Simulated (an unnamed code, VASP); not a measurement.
## KCl in VASP and in the unnamed code

```
K Cl
1.0
     0.00000   -3.18978   -3.18978
    -3.18978    0.00000   -3.18978
     3.18978    3.18978   -6.37957
K Cl
2 2
Direct
  0.94612 0.07787 0.99707
  0.57149 0.41626 0.49707
  0.74029 0.75324 0.75324
  0.24029 0.25324 0.25324
```

Change from the starting cell: mode 4 frozen in at -0.331 Å and mode 9 at -0.041 Å (largest displacements).

Alike in both runs: task single point; functional PBE; k mesh 6 × 6 × 6; occupations gaussian, width 0.05 eV; no spin polarisation.

|  | VASP | unnamed code |
| --- | --- | --- |
| version | VASP 6.6.1 | unnamed code |
| potentials or method | VASP PAW PBE potentials, release 64 (K_sv, Cl) | scalar-relativistic, plane waves, PAW |
| plane-wave cutoff (eV) | 520 | 420 |
| valence electrons in the cell | 32 | 32 |

```tsv
	VASP	unnamed code	unnamed code less VASP
gap on the k mesh at the Fermi level (eV)	5.05	5.05	+0.001
least direct gap on the mesh (eV)	5.05	5.05	+0.001
pressure (GPa)	0.8	0.7	-0.03
traceless stress, the component that is largest in VASP (GPa)	-0.72	-0.71	+0.014
rms of the force components (eV/Å)	0.198	0.195	-0.0033
```

Atom by atom the forces differ by 0.003 eV/Å (rms over components). The functional is the same, so the differences come from potentials, cutoffs and numerics.

Run times:

|  | VASP | unnamed code |
| --- | --- | --- |
| wall time | not given | 44 s |
| run on | 1 core | 1 thread |
| processor | Intel Xeon 6975P-C (Granite Rapids) | Arm Neoverse N1 |
| launch command | `mpirun -np 1 vasp_std > vasp.out` | `dft run input.yaml --threads 1 --pin off --max-ram 2048MiB --backend cpu --events-out ev --progress --plain --runs-dir out` |

Each run was timed once on a shared host, so it is rough. A run may also have computed things that aren't shown. The unnamed code was a development build. These times show the scale of the cost.
